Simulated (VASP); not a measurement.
A run of VASP 6.6.1 is set up as follows.

File INCAR:

```
SYSTEM = Si
ALGO     = Normal         ! electronic algorithm
EDIFF    = 1E-7           ! SCF threshold, eV
ENCUT    = 520            ! plane-wave cutoff, eV
GGA      = PE             ! functional
ISIF     = 2              ! what is computed and relaxed
ISMEAR   = 0              ! smearing method
LASPH    = .TRUE.         ! aspherical terms in the spheres
LCHARG   = .FALSE.        ! write CHGCAR
LREAL    = Auto         
LWAVE    = .FALSE.        ! write WAVECAR
NBANDS   = 48             ! bands
NELM     = 100            ! most SCF steps
PREC     = Accurate       ! precision mode
SIGMA    = 0.02           ! smearing width, eV
```

File KPOINTS:

```
k-points
0
G
  2 2 2
  0 0 0
```

The input POSCAR:

```
Si
1.0
    0.0000000000      5.4300000000      5.4300000000
    5.4300000000      0.0000000000      5.4300000000
    5.4300000000      5.4300000000      0.0000000000
Si
17
Direct
   -0.0018597606      0.0148645488     -0.0107269797
    0.1104000921      0.1270426335      0.1353897790
   -0.0258635359      0.0093300184      0.5071011050
    0.1158476059      0.1512046961      0.6175511050
   -0.0018400552      0.4975938306     -0.0107479742
    0.1463445672      0.6457355433      0.0620537753
    0.0198398711      0.5192477901      0.4415413444
    0.1158898711      0.6152521179      0.6175386740
    0.4795546041     -0.0210295580      0.0623446593
    0.6275951197      0.1270225599      0.1354116943
    0.5098907919      0.0093012891      0.5071158379
    0.6060465009      0.1054372928      0.6829104052
    0.5154645488      0.4975665746     -0.0107442910
    0.6276191529      0.6098110497      0.1354000000
    0.5099390424      0.4735101289      0.5071042357
    0.6517816759      0.6152455801      0.6175452118
    0.3128089319      0.8122161142      0.5626028545
```

Potentials or basis: VASP PAW PBE potentials, release 64 (Si).

Run with:

```sh
$ cat potpaw_PBE.64/Si/POTCAR > POTCAR
$ mpirun -np 1 vasp_std > vasp.out
```

(1) Estimate the pressure.

(2) What does it give for the band gap on the k mesh?

(3) Estimate the largest force.

## Answers

(1) 4.6 GPa.

(2) 0.08 eV.

(3) 0.008 eV/Å.

Caveat: the k points lie up to 0.50 Å⁻¹ apart.

Run time: the PBE single point behind this (17 atoms in its input) took 2 min of wall time on one MPI rank of Intel Xeon 6975P-C (Granite Rapids). The host was shared with other jobs.
